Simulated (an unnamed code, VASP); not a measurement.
CrO2: VASP beside the unnamed code

```
Cr O
1.0
     4.42100    0.00000    0.00000
     0.00000    4.42100    0.00000
     0.00000    0.00000    2.91700
Cr O
2 4
Direct
  0.50000 0.50000 0.50000
  0.00000 0.00000 0.00000
  0.80100 0.19900 0.50000
  0.69900 0.69900 0.00000
  0.19900 0.80100 0.50000
  0.30100 0.30100 0.00000
```

Alike in both runs: task single point; functional PBEsol; k mesh 6 × 6 × 9; occupations fermi-dirac, width 0.05 eV; collinear spin.

```csv
,VASP,unnamed code
version,VASP 6.6.1,unnamed code
potentials or method,"VASP PAW PBE potentials, release 64 (Cr_sv, O)",unnamed-code PAW
plane-wave cutoff (eV),700,420
valence electrons in the cell,52,52
```

```tsv
	VASP	unnamed code	unnamed code less VASP
gap on the k mesh at the Fermi level (eV)	none	none	-
pressure (GPa)	-7.1	-6.4	+0.78
traceless stress, the component that is largest in VASP (GPa)	-1.59	-1.63	-0.046
rms of the force components (eV/Å)	0.159	0.161	+0.0022
net moment per atom (μB)	0.67	0.67	0.000
size of the moment on the site where the two differ most (μB)	1.93	1.71	-0.220
```

VASP's potentials were made for PBE, not for PBEsol. Site moments also hang on the region over which each program counts them. Atom by atom the forces differ by 0.002 eV/Å (rms over components). A gap of «none» marks a metal or a gap that the smearing closes.

How long it took:

- unnamed code: 15 s of wall time on 2 threads of an Intel Xeon Platinum 8259CL (Skylake/Cascade Lake), started by `dft run input.yaml --threads 2 --pin off --max-ram 5632MiB --backend cpu --events-out ev --progress --plain --runs-dir out`.

Each time is that of a single run on a host shared with other jobs, which can slow it. A run may also have computed things that aren't shown. The unnamed code was a development build. These times show the scale of the cost.
